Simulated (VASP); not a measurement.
Wanted: the native input for a VASP 6.6.1 run.

- Task: single point
- Functional: LDA
- Potentials or basis: VASP PAW LDA potentials, release 64 (Ca_sv)
- Cutoff: 520 eV
- k mesh: 16 × 16 × 16
- Occupations: gaussian, width 0.15 eV
- Spin: no spin polarisation
- Dipole correction: no
- Further INCAR settings: ALGO = Fast; EDIFF = 1e-06; NBANDS = 11

The structure of Ca lies in POSCAR:

```
Ca
1.0
   -2.5144415644      2.5144415644      1.7777101860
    2.5144415644     -2.5144415644      1.7777101860
    2.5144415644      2.5144415644     -1.7777101860
Ca
1
Direct
    0.0000000000      0.0000000000      0.0000000000
```

This cell differs from its parent crystal: ratio of the length along z to the lengths across it x 0.707, volume and fractional coordinates fixed.

These files were run (other wordings do the same):

INCAR

```
SYSTEM = Ca
PREC = Accurate
ENCUT = 520
EDIFF = 1E-6
ISMEAR = 0
SIGMA = 0.15
LREAL = .FALSE.
LASPH = .TRUE.
NELM = 80
ALGO = Fast
ISIF = 2
LWAVE = .FALSE.
LCHARG = .FALSE.
GGA = CA
NBANDS = 11
```

KPOINTS

```
regular mesh
0
G
  16 16 16
  0 0 0
```

Potentials or basis: VASP PAW LDA potentials, release 64 (Ca_sv).

Command:

```console
$ cat potpaw_LDA.64/Ca_sv/POTCAR > POTCAR
$ mpirun -np 1 vasp_std > vasp.out
```

It gave:

```json
{"Pressure": "-1.8 GPa", "Band gap on the k mesh": "zero (bands 5 and 6 overlap by 1.05 eV)"}
```

Caveat: the stress differs along the axes, from -4 to 2 GPa.

It took 2.7 min on 1 thread of Intel Xeon 8481C, on a shared host, peak memory 0.28 GiB.
